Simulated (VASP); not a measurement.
# Si7WO16 (a cell with a defect) in VASP: single point with PBE

Aim: the single point of Si7WO16 (a cell with a defect) with PBE.

Everything below comes from runs of VASP 6.6.1. Logs are shortened: lines on timing, memory, paths and dates and some standing lists are left out, and cuts for length are marked.

## 1. The cell of the first run

The cell holds a defect, 24 atoms: a = 8.726 Å, b = 8.726 Å, c = 7.186 Å, α = 65.69°, β = 65.69°, γ = 48.63°.

## 2. Single point, PBE

The input, INCAR:

```
SYSTEM = Si7WO16
  PREC = Accurate
  ENCUT = 1000
  EDIFF = 1E-6
  ISMEAR = -1
  SIGMA = 0.01
  LREAL = Auto
  LASPH = .TRUE.
  NELM = 120
  ALGO = Normal
  ISIF = 2
  LWAVE = .FALSE.
  LCHARG = .FALSE.
  GGA = PE
  NBANDS = 87
  GGA_COMPAT = .FALSE.
```

The input, KPOINTS:

```
Automatic mesh
0
G
  1 1 1
  0 0 0
```

The input, POSCAR:

```
Si7WO16
1.0
    0.0000000000      5.0813926894      7.0944098913
    5.0813926894      0.0000000000      7.0944098913
    5.0813926894      5.0813926894      0.0000000000
Si W O
7 1 16
Direct
    0.2690812932      0.2547661132      0.4412536074
    0.7305353314      0.7468456860      0.9646046167
    0.0459684871      0.6891495970      0.1317015696
    0.5892273255      0.1494427744      0.6312895124
    0.4103291999      0.8519605125      0.3693032764
    0.9536179264      0.3124157576      0.8667219930
   -0.0002277402      0.0006708118      0.3065840094
    0.4996029212      0.5003861973      0.7821906631
    0.1519546710      0.2136432744      0.6793706911
    0.5583765473      0.7394732736      0.1690794561
    0.4975863007      0.2777222365      0.8115876754
    0.9888410190      0.8430031752      0.2575249101
    0.4404286845      0.2628325531      0.4670806953
    0.8465683635      0.7887397322      1.0452112769
    0.1976102251      0.8787900790      0.4089147192
    0.7770153294      0.3377964976      0.8027323273
    0.0114618160      0.1576792630      0.0887190928
    0.5020615507      0.7226334655      0.5858381409
    0.3735173464      0.0722642370      0.3226882321
    0.8869740721      0.5313204658      0.8798588648
    0.2214447479      0.6645110000      0.9155312119
    0.8016731069      0.1230102372      0.4845517028
    0.1137558046      0.4693860528      0.2959013127
    0.6273819431      0.9282996562      0.7668734333
```

Potentials or basis: VASP PAW PBE potentials, release 64 (Si, W_sv, O_h).

The run is started by

```bash
cat potpaw_PBE.64/Si/POTCAR potpaw_PBE.64/W_sv/POTCAR potpaw_PBE.64/O_h/POTCAR > POTCAR
mpirun -np 1 vasp_gam > vasp.out
```

OUTCAR:

```text
SYSTEM = Si7WO16
   PREC = Accurate
   ENCUT = 1000
   EDIFF = 1E-6
   ISMEAR = -1
   LREAL = Auto
   LASPH = .TRUE.
   NELM = 120
   ISIF = 2
   GGA = PE

 ion  position               nearest neighbor table
   1  0.269  0.255  0.441-  23 1.62   9 1.62  19 1.63  13 1.63   4 3.04   5 3.06   6 3.11
   2  0.731  0.747  0.965-  20 1.62  14 1.63  10 1.63  24 1.63   5 3.04   4 3.06   3 3.11
   3  0.046  0.689  0.132-  12 1.62  14 1.62  23 1.62  21 1.64   2 3.11
   4  0.589  0.149  0.631-  22 1.62  24 1.63  13 1.63  11 1.65   1 3.04   2 3.06   7 3.07   8 3.17

   5  0.410  0.852  0.369-  15 1.62  19 1.63  10 1.63  18 1.65   2 3.04   1 3.06   7 3.07   8 3.17

   6  0.954  0.312  0.867-  17 1.62   9 1.62  20 1.62  16 1.64   1 3.11
   7  1.000  0.001  0.307-  17 1.62  15 1.62  12 1.62  22 1.62   5 3.07   4 3.07
   8  0.500  0.500  0.782-  16 1.86  21 1.87  11 1.88  18 1.88   4 3.17   5 3.17
   9  0.152  0.214  0.679-   6 1.62   1 1.62
  10  0.558  0.739  0.169-   2 1.63   5 1.63
  11  0.498  0.278  0.812-   4 1.65   8 1.88
  12  0.989  0.843  0.258-   3 1.62   7 1.62
  13  0.440  0.263  0.467-   1 1.63   4 1.63
  14  0.847  0.789  0.045-   3 1.62   2 1.63
[... 8 lines left out ...]
  23  0.114  0.469  0.296-   3 1.62   1 1.62
  24  0.627  0.928  0.767-   2 1.63   4 1.63

  LATTYP: Found a body centered tetragonal cell.
 ALAT       =     7.1861744571
 C/A-ratio  =     1.9744608021

  Lattice vectors:

 A1 = (  -5.0813926894,   0.0000000000,   7.0944098913)
 A2 = (   5.0813926894,   0.0000000000,   7.0944098913)
 A3 = (   0.0000000000,   5.0813926894,  -7.0944098913)

Analysis of symmetry for initial positions (statically):
=====================================================================
 Subroutine PRICEL returns:
 Original cell was already a primitive cell.

 Routine SETGRP: Setting up the symmetry group for a
 body centered tetragonal supercell.

 Subroutine GETGRP returns: Found  1 space group operations
 (whereof  1 operations were pure point group operations)
 out of a pool of 16 trial point group operations.

The static configuration has the point symmetry C_1 .

Analysis of symmetry for dynamics (positions and initial velocities):
=====================================================================
 Subroutine PRICEL returns:
 Original cell was already a primitive cell.

 Routine SETGRP: Setting up the symmetry group for a
 body centered tetragonal supercell.

 Subroutine GETGRP returns: Found  1 space group operations
 (whereof  1 operations were pure point group operations)
 out of a pool of 16 trial point group operations.

The dynamic configuration has the point symmetry C_1 .

 Subroutine INISYM returns: Found  1 space group operations
 (whereof  1 operations are pure point group operations),
 and found     1 'primitive' translations

----------------------------------------------------------------------------------------

                                     Primitive cell

  volume of cell :     366.3632

  direct lattice vectors                    reciprocal lattice vectors
     0.000000000  5.081392689  7.094409891    -0.098398221  0.098398221  0.070478025
     5.081392689  0.000000000  7.094409891     0.098398221 -0.098398221  0.070478025
     5.081392689  5.081392689  0.000000000     0.098398221  0.098398221 -0.070478025

  length of vectors
     8.726465686  8.726465686  7.186174457     0.155985806  0.155985806  0.155985806

  position of ions in fractional coordinates (direct lattice)
     0.269081293  0.254766113  0.441253607
     0.730535331  0.746845686  0.964604617
     0.045968487  0.689149597  0.131701570
     0.589227325  0.149442774  0.631289512
     0.410329200  0.851960512  0.369303276
     0.953617926  0.312415758  0.866721993
[... 16 lines left out ...]
     0.113755805  0.469386053  0.295901313
     0.627381943  0.928299656  0.766873433

  ion indices of the primitive-cell ions
   primitive index   ion index
                 1           1
                 2           2
                 3           3
                 4           4
                 5           5
                 6           6
[... 16 lines left out ...]
                23          23
                24          24

----------------------------------------------------------------------------------------

 KPOINTS: Automatic mesh

Automatic generation of k-mesh.
 Grid dimensions read from file:
 generate k-points for:    1    1    1

 Generating k-lattice:

  Cartesian coordinates                     Fractional coordinates (reciprocal lattice)
    -0.098398221  0.098398221  0.070478025     1.000000000  0.000000000  0.000000000
     0.098398221 -0.098398221  0.070478025     0.000000000  1.000000000  0.000000000
     0.098398221  0.098398221 -0.070478025    -0.000000000 -0.000000000  1.000000000

  Length of vectors
     0.155985806  0.155985806  0.155985806

  Shift w.r.t. Gamma in fractional coordinates (k-lattice)
     0.000000000  0.000000000  0.000000000

 Subroutine IBZKPT returns following result:
 ===========================================

 Found      1 irreducible k-points:

 Following reciprocal coordinates:
            Coordinates               Weight
  0.000000  0.000000  0.000000      1.000000
   k-points           NKPTS =      1   k-points in BZ     NKDIM =      1   number of bands    NBANDS=     87
   number of dos      NEDOS =    301   number of ions     NIONS =     24
   total plane-waves  NPLWV = 648000
   dimension x,y,z NGX =    90 NGY =   90 NGZ =   80
   dimension x,y,z NGXF=   180 NGYF=  180 NGZF=  160
   ions per type =               7   1  16
   NGX,Y,Z   is equivalent  to a cutoff of  17.15, 17.15, 18.51 a.u.
   NGXF,Y,Z  is equivalent  to a cutoff of  34.29, 34.29, 37.01 a.u.
 SYSTEM =  Si7WO16
   PREC   = accura    normal or accurate (medium, high low for compatibility)
   ISTART =      0    job   : 0-new  1-cont  2-samecut
   ICHARG =      2    charge: 1-file 2-atom 10-const
   ISPIN  =      1    spin polarized calculation?
   LNONCOLLINEAR =      F non collinear calculations
   LSORBIT =      F    spin-orbit coupling
   LASPH  =      T    aspherical Exc in radial PAW
   ENCUT  = 1000.0 eV  73.50 Ry    8.57 a.u.  22.50 22.50 18.53*2*pi/ulx,y,z
   NELM   =    120;   NELMIN=  2; NELMDL= -5     # of ELM steps
   EDIFF  = 0.1E-05   stopping-criterion for ELM
   LREAL  =      T    real-space projection
   EDIFFG = 0.1E-04   stopping-criterion for IOM
   NSW    =      0    number of steps for IOM
   IBRION =     -1    ionic relax: 0-MD 1-quasi-New 2-CG
   NFREE  =      0    steps in history (QN), initial steepest desc. (CG)
   ISIF   =      2    stress and relaxation
   ISYM   =      2    0-nonsym 1-usesym 2-fastsym
   POTIM  = 0.5000    time-step for ionic-motion
   TEBEG  =    0.0;   TEEND  =   0.0 temperature during run
   PSTRESS=    0.0 pullay stress
   NELECT =     138.0000    total number of electrons
   NUPDOWN=      -1.0000    fix difference up-down
   EMIN   =  10.00;   EMAX   =-10.00  energy-range for DOS
   EFERMI =   0.00;   METHOD = LEGACY
   ISMEAR =    -1;   SIGMA  =   0.01  broadening in eV -4-tet -1-fermi 0-gaus
   EFERMI_NEDOS =   21; number of points for ismear=-14 and -15
   IALGO  =     38    algorithm
   IMIX   =      4    mixing-type and parameters
     AMIX     =   0.40;   BMIX     =  1.00
     AMIX_MAG =   1.60;   BMIX_MAG =  1.00
  volume/ion in A,a.u.               =      15.27       103.01
  Fermi-wavevector in a.u.,A,eV,Ry     =   1.182308  2.234238 19.018931  1.397852
  Thomas-Fermi vector in A             =   2.318565
   LORBIT       =      0    0 simple, 1 ext, 2 COOP (PROOUT), +10 PAW based schemes
   GGA     = PE    functional components
   LHFCALC =     F    Hartree Fock is set to
   AEXX    =    0.0000 exact exchange contribution
   IVDW    =     0    specifies the selected vdW correction
   LEPSILON=     F    determine dielectric tensor
   LRPA    =     F    only Hartree local field effects (RPA)
 non-spin polarized calculation
  energy-cutoff  :     1000.00
  volume of cell :      366.36
 maximum number of plane-waves:     13179
 NGX is ok and might be reduce to    90

 number of electron     138.0000003 magnetization

 Free energy of the ion-electron system (eV)
  ---------------------------------------------------
  ext. energy  EPLUGINS =         0.00000000
  ---------------------------------------------------
  free energy    TOTEN  =      -192.25023554 eV

  energy without entropy =     -192.25023554  energy(sigma->0) =     -192.25023554

 E-fermi :   3.7511     XC(G=0):  -8.3663

 val. band max:        3.5119056582   @ k =   0.0000   0.0000   0.0000
 cond. band min:       4.7692046130   @ k =   0.0000   0.0000   0.0000
 fundamental gap:      1.2572989548
 Fermi energy:         3.7511405104

 k-point     1 :       0.0000    0.0000    0.0000
  band No.  band energies     occupation
      1     -72.3721      2.00000
      2     -37.0455      2.00000
      3     -36.9922      2.00000
      4     -35.9552      2.00000
      5     -19.0517      2.00000
      6     -18.2599      2.00000
[... 73 lines left out ...]
     80       9.4346      0.00000
     81       9.5836      0.00000
 [bands above 81 left out]

------------------------ aborting loop because EDIFF is reached ----------------------------------------

  FORCE on cell =-STRESS in cart. coord.  units (eV):
  Direction    XX          YY          ZZ          XY          YZ          ZX
  --------------------------------------------------------------------------------------
  -------------------------------------------------------------------------------------
  Total        1.2616384      1.4294698      8.4250801     -7.2384191      1.6933171     -1.7197148
  in kB        5.5173901      6.2513493     36.8445138    -31.6550146      7.4052049     -7.5206473
  external PRESSURE =      16.2044177 kB  Pullay stress =       0.0000000 kB

 VOLUME and BASIS-vectors are now :
 -----------------------------------------------------------------------------
  energy-cutoff  :     1000.00
  volume of cell :      366.36
      direct lattice vectors                 reciprocal lattice vectors
     0.000000000  5.081392689  7.094409891    -0.098398221  0.098398221  0.070478025
     5.081392689  0.000000000  7.094409891     0.098398221 -0.098398221  0.070478025
     5.081392689  5.081392689  0.000000000     0.098398221  0.098398221 -0.070478025

 POSITION                                       TOTAL-FORCE (eV/Angst)
 -----------------------------------------------------------------------------------
      3.53675      3.60949      3.71639         0.005561      0.019120      0.007430
      8.69655      8.61367     10.48115        -0.003437      0.025844     -0.004706
      4.17107      0.90281      5.21523         0.035715      0.002841     -0.014324
      3.96721      6.20193      5.24043        -0.023763     -0.036541     -0.004110
      6.20572      3.96162      8.95520        -0.037475     -0.046213      0.012274
      5.99166      9.24986      8.98176        -0.001060      0.026170      0.014804
[... 16 lines left out ...]
      3.88873      2.08163      4.13705        -0.016247      0.021699      0.005010
      8.61384      7.08476     11.03664         0.003654     -0.009427     -0.015840
 -----------------------------------------------------------------------------------
    total drift:                               -0.017454      0.001162     -0.003131

  FREE ENERGIE OF THE ION-ELECTRON SYSTEM (eV)
  ---------------------------------------------------
  free  energy   TOTEN  =      -192.2502355419 eV

  energy  without entropy=     -192.2502355418  energy(sigma->0) =     -192.25023554
```

Wall time 4.1 min (1 thread of Intel Xeon Platinum 8259CL at 2.50GHz (Skylake/Cascade Lake), shared host); peak memory 1.1 GiB.

Results:

```
Free energy   : -192.2502 eV
Pressure      : 1.6 GPa
Largest force : 0.167 eV/Å
```

Forces in eV/Å, atoms in the order of the input:
```
Si   0.006  0.019  0.007
Si  -0.003  0.026 -0.005
Si   0.036  0.003 -0.014
Si  -0.024 -0.037 -0.004
Si  -0.037 -0.046  0.012
Si  -0.001  0.026  0.015
Si   0.004  0.008 -0.009
W    0.048  0.009  0.024
O    0.019  0.005 -0.030
O    0.029  0.010  0.021
O   -0.125  0.015 -0.110
O   -0.024  0.004 -0.010
O    0.016  0.038 -0.028
O    0.001  0.015  0.024
O    0.011  0.008 -0.004
O   -0.092  0.091  0.045
O    0.002 -0.030  0.016
O    0.029 -0.061  0.085
O   -0.004 -0.011  0.010
O    0.036 -0.035  0.002
O    0.081 -0.077 -0.044
O    0.005  0.006  0.008
O   -0.016  0.022  0.005
O    0.004 -0.009 -0.016
```

Stress tensor (GPa, compression positive):
```
 0.55 -3.17 -0.75
-3.17  0.63  0.74
-0.75  0.74  3.68
```

Caveat: the k points lie up to 0.98 Å⁻¹ apart, too coarse for converged energies, forces and pressures; spin-orbit coupling is left out, which moves the levels of the heavy elements.
